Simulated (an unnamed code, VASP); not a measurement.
**Se: VASP beside the unnamed code**

```
Se
1.0
     7.07836    0.00000    0.00000
    -3.53918    6.13004    0.00000
     0.00000    0.00000    3.52820
Se
6
Direct
  0.00000 0.00000 0.00000
  0.50000 0.00000 0.50000
  0.50000 0.50000 0.50000
  0.00000 0.50000 0.50000
  0.33333 0.66667 0.00000
  0.66667 0.33333 0.00000
```

Alike in both runs: functional PBE; k mesh 6 × 6 × 10; occupations gaussian, width 0.1 eV; no spin polarisation.

The unnamed code relaxed the structure, and its values are those at the end. VASP's run is a single point on that final structure, the one shown.

```csv
,VASP,unnamed code
version,VASP 6.6.1,unnamed code
potentials or method,"VASP PAW PBE potentials, release 64 (Se), cutoff 500 eV","scalar-relativistic, plane waves, PAW"
valence electrons in the cell,36,96
```

```csv
,VASP,unnamed code,unnamed code less VASP
gap on the k mesh at the Fermi level (eV),none,none,-
pressure (GPa),0.1,0.0,-0.02
```

A gap of «none» marks a metal or a gap that the smearing closes. VASP's potentials hold 36 valence electrons a cell and the unnamed code's 96, so a difference there can come from the potentials and not from the codes.

Time and hardware:

|  | VASP | unnamed code |
| --- | --- | --- |
| wall time | not given | 8.1 min |
| run on | 1 core | 1 thread |
| processor | Intel Xeon 8259CL | Arm Neoverse N1 |
| launch command | `mpirun -np 1 vasp_std > vasp.out` | `dft run input.yaml --threads 1 --pin off --max-ram 2560MiB --backend cpu --events-out ev --progress --plain --runs-dir out` |

Each time is that of a single run on a shared host, so it is rough. The unnamed code's time covers its whole relaxation, of 11 steps. The unnamed code was a development build. These times show the scale of the cost.
